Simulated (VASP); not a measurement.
Set up this calculation in VASP 6.6.1, as the native input.

| Quantity | Value |
| --- | --- |
| Task | relaxation of cell and atoms |
| Functional | PBEsol |
| Potentials or basis | VASP PAW PBE potentials, release 64 (Pt) |
| Cutoff | 500 eV |
| k mesh | 13 × 13 × 13 |
| Occupations | fermi-dirac, width 0.05 eV |
| Spin | no spin polarisation |
| Target pressure | 120 GPa |
| Dipole correction | no |
| Further INCAR settings | ALGO = Normal; EDIFF = 1e-07; IBRION = 2; EDIFFG = -0.005; NSW = 32; ISIF = 3 |

The structure of Pt lies in POSCAR:

```
Pt
1.0
    0.0000000000      2.5271568330      2.5271568330
    2.5271568330      0.0000000000      2.5271568330
    2.5271568330      2.5271568330      0.0000000000
Pt
2
Direct
   -0.1250000000     -0.1250000000     -0.1250000000
    0.1250000000      0.1250000000      0.1250000000
```

This isn't the form of Pt at room conditions, which is fcc.

These files were run (other wordings do the same):

INCAR

```
SYSTEM = Pt
PREC = Accurate
ENCUT = 500
EDIFF = 1E-7
ISMEAR = -1
SIGMA = 0.05
LREAL = .False.
LASPH = .True.
NELM = 120
ALGO = Normal
ISIF = 3
LWAVE = .False.
LCHARG = .False.
GGA = PS
IBRION = 2
NSW = 32
EDIFFG = -0.005
PSTRESS = 1200.0
GGA_COMPAT = .False.
NELMIN = 4
```

KPOINTS

```
Automatic mesh
0
Gamma
  13 13 13
  0 0 0
```

Potentials or basis: VASP PAW PBE potentials, release 64 (Pt).

The run is started by

```sh
$ cat potpaw_PBE.64/Pt/POTCAR > POTCAR
$ mpirun -np 1 vasp_std > vasp.out
```

Results of the run:

```json
{
  "Relaxed volume": "16.01 Å³/atom",
  "Relaxed cell": "a = 3.564 Å, b = 3.564 Å, c = 3.564 Å, α = 60.00°, β = 60.00°, γ = 60.00°",
  "Space group after relaxing (to 0.1 Å)": "Fd-3m (No. 227)",
  "Energy change on relaxing (the run minimises the enthalpy)": "+94.0 meV/atom",
  "Ionic steps": "4",
  "Pressure after relaxing": "120.0 GPa",
  "Band gap on the k mesh": "zero (bands 10 and 11 overlap by 1.01 eV)"
}
```

Caveat: the cell is relaxed towards a set pressure, so the run minimises the enthalpy, not the energy; the PAW data sets were made with another functional, which shifts forces and pressure a little; spin-orbit coupling is left out, which moves the levels of the heavy elements.

Wall time 2.3 min on 1 thread of Intel Xeon 8481C (shared host), peak memory 0.19 GiB.
